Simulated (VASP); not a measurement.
# MoS2: single point with PBE

MoS2:

```
Mo S
1.0
     1.54922    0.89444    5.99833
    -1.54922    0.89444    5.99833
     0.00000   -1.78888    5.99833
Mo S
1 2
Direct
  0.00000 0.00000 0.00000
  0.74840 0.74840 0.74840
  0.58490 0.58490 0.58490
```

* Program: VASP 6.6.1
* Task: single point
* Functional: PBE
* Potentials or basis: VASP PAW PBE potentials, release 64 (Mo_sv, S)
* Cutoff: 520 eV
* k mesh: 13 × 13 × 13
* Occupations: fermi-dirac, width 0.05 eV
* Spin: no spin polarisation
* Dipole correction: no
* Further INCAR settings: ALGO = Normal; EDIFF = 1e-06; NBANDS = 20

```yaml
Pressure: 21.5 GPa
Largest_force: 2.535 eV/Å
Band_gap_on_the_k_mesh: 0.75 eV (least direct gap 1.97 eV)
```

Forces in eV/Å, atoms in the order of the input:
```
Mo   0.000  0.000 -0.003
S    0.000  0.000  2.535
S    0.000  0.000 -2.532
```

Stress tensor (GPa, compression positive):
```
18.67  0.00  0.00
 0.00 18.67  0.00
 0.00  0.00 27.05
```

Levels at points of the mesh, in eV from the valence-band top:
| k point | band 9 | band 10 | band 11 | band 12 | band 13 | band 14 | band 15 | band 16 | band 17 | band 18 |
| --- | --- | --- | --- | --- | --- | --- | --- | --- | --- | --- |
| (0.00, 0.00, 0.00) | -4.18 | -2.87 | -2.87 | -1.40 | -1.37 | 1.96 | 1.96 | 2.60 | 2.60 | 5.43 |

Run time: 7.1 min on 1 thread of AMD EPYC 9R45 96-Core Processor (Zen 5) (shared host), peak memory 0.42 GiB.

Caveat: the stress differs along the axes, from 19 to 27 GPa; forces of over 1 eV/Å act on the atoms, so gaps and moduli don't describe the material at rest. A k mesh can miss the band edges.
